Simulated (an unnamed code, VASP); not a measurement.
# Two plane-wave programs on SrCl2

Contents of INCAR:

```
ALGO = Normal
EDIFF = 1E-6
ENCUT = 520
GGA = PE
ISIF = 2
ISMEAR = -1
LASPH = True
LCHARG = False
LREAL = False
LWAVE = False
NBANDS = 19
NELM = 80
PREC = Accurate
SIGMA = 0.02
```

File KPOINTS:

```
k-points
0
Gamma
  6 6 6
```

Contents of POSCAR:

```
SrCl2
1.0
    0.0000000000      3.4976509413      3.4976509413
    3.4035641309      0.0000000000      3.4976509413
    3.4035641309      3.4976509413      0.0000000000
Sr Cl
1 2
Direct
    0.0000000000      0.0000000000      0.0000000000
    0.2500000000      0.2500000000      0.2500000000
    0.7500000000      0.7500000000      0.7500000000
```

Input for the unnamed code:

```yaml
crystal:
  lattice:
    - [0.0, 3.4976509413, 3.4976509413]
    - [3.4035641309, 0.0, 3.4976509413]
    - [3.4035641309, 3.4976509413, 0.0]
  atoms:
    - { symbol: Sr, position: [0.0, 0.0, 0.0] }
    - { symbol: Cl, position: [0.25, 0.25, 0.25] }
    - { symbol: Cl, position: [0.75, 0.75, 0.75] }
kpoints:
  mp_grid: { grid: [6, 6, 6] }
  band_path:
    path:
      - [0.0, 0.0, 0.0]
      - [0.5, 0.0, 0.5]
      - [0.625, 0.25, 0.625]
      - [0.375, 0.375, 0.75]
      - [0.5, 0.5, 0.5]
      - [0.5, 0.25, 0.75]
      - [0.0, 0.5, 0.5]
    npoints: 1
hamiltonian:
  xc: pbe
scf:
  occupations: { method: fermi_dirac, width: 0.02 }
  n_extra_bands: 4
output:
  forces: true
  stress: true
  eigenvalues: true
  write_density: true
  write_potential: true
  elf: true
  volumetric_format: npy
```

Change from the starting cell: uniaxial_x strain -2.7%.

Alike in both runs: task single point; functional PBE; k mesh 6 × 6 × 6; occupations fermi-dirac, width 0.02 eV; no spin polarisation.

|  | VASP | unnamed code |
| --- | --- | --- |
| version | VASP 6.6.1 | unnamed code |
| potentials or method | VASP PAW PBE potentials, release 64 (Sr_sv, Cl) | plane waves, PAW |
| plane-wave cutoff (eV) | 520 | 420 |
| valence electrons in the cell | 24 | 24 |

```csv
,VASP,unnamed code,unnamed code less VASP
gap on the k mesh at the Fermi level (eV),5.27,5.27,+0.005
pressure (GPa),1.9,1.8,-0.09
"traceless stress, the component that is largest in VASP (GPa)",0.98,0.98,+0.006
```

Run times:

|  | unnamed code | VASP |
| --- | --- | --- |
| wall time | 1.3 s | not given |
| run on | 4 threads | 1 core |
| processor | Arm Neoverse V1 | AMD EPYC 7R13 |
| launch command | `dft run input.yaml --threads 4 --pin off --max-ram 4608MiB --backend cpu --events-out ev --progress --plain --runs-dir out` | `mpirun -np 1 vasp_std > vasp.out` |

Each time is that of a single run on a host shared with other jobs, which can slow it. A run may also have computed things that aren't shown. The unnamed code was a development build. These times show the scale of the cost.
